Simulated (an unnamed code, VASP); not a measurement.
## Two plane-wave programs on MgCdO

INCAR

```
SYSTEM = MgCdO
  ALGO = Normal
  EDIFF = 1E-6
  EDIFFG = -0.01
  ENCUT = 600
  GGA = PE
  IBRION = 2
  ISIF = 3
  ISMEAR = 0
  LASPH = .TRUE.
  LCHARG = .FALSE.
  LREAL = .FALSE.
  LWAVE = .FALSE.
  NELM = 100
  NSW = 100
  PREC = Accurate
  SIGMA = 0.1
```

The input KPOINTS:

```
k-points
0
G
  16 16 8
  0 0 0
```

Contents of POSCAR:

```
MgCdO
1.0
    2.8837722728      0.0000000000      0.0000000000
    0.0000000000      2.8837722728      0.0000000000
    0.0000000000      0.0000000000      5.8182063214
Mg Cd O
1 1 1
Direct
    0.0000000000      0.0000000000      0.0000000000
    0.5000000000      0.5000000000      0.5000000000
    0.5000000000      0.5000000000      0.0000000000
```

Input for the unnamed code:

```yaml
crystal:
  lattice:
    - [2.8837722728, 0.0, 0.0]
    - [0.0, 2.8837722728, 0.0]
    - [0.0, 0.0, 5.8182063214]
  atoms:
    - { symbol: Mg, position: [0.0, 0.0, 0.0] }
    - { symbol: Cd, position: [0.5, 0.5, 0.5] }
    - { symbol: O, position: [0.5, 0.5, 0.0] }
basis:
  ecutwfc: 420
kpoints:
  mp_grid: { grid: [16, 16, 8] }
hamiltonian:
  xc: pbe
scf:
  occupations: { method: gaussian, width: 0.1 }
output:
  forces: true
  stress: true
  eigenvalues: true
relax:
  adjacent_minimum: "off"
  f_tol: 0.01
  max_steps: 80
  cell: { stress_tol: 0.05 }
```

Alike in both runs: task relaxation of cell and atoms; functional PBE; k mesh 16 × 16 × 8; occupations gaussian, width 0.1 eV; no spin polarisation.

|  | VASP | unnamed code |
| --- | --- | --- |
| version | VASP 6.6.1 | unnamed code |
| potentials or method | VASP PAW PBE potentials, release 64 (Mg, Cd, O) | scalar-relativistic, plane waves, PAW |
| plane-wave cutoff (eV) | 600 | 420 |
| valence electrons in the cell | 20 | 36 |

```tsv
	VASP	unnamed code	unnamed code less VASP
gap on the k mesh at the Fermi level, each at its own relaxed structure (eV)	none	none	-
relaxed volume (Å³/atom)	16.45	16.54	+0.085
relaxed length of the cell vector where the two differ most in proportion (Å)	5.983	6.003	+0.0193
```

A gap of «none» marks a metal or a gap that the smearing closes. VASP's potentials hold 20 valence electrons a cell and the unnamed code's 36, so a difference there can come from the potentials and not from the codes.

Cost of the runs:

- unnamed code: 39 s of wall time on 1 thread of an Intel Xeon 6975P-C (Granite Rapids), started by `dft run input.yaml --threads 1 --pin off --max-ram 2560MiB --backend cpu --events-out ev --progress --plain --runs-dir out`.

Each run was timed once on a host shared with other jobs, which can slow it. The unnamed code's time covers its whole relaxation, of 7 steps. The unnamed code was a development build. These times show the scale of the cost.
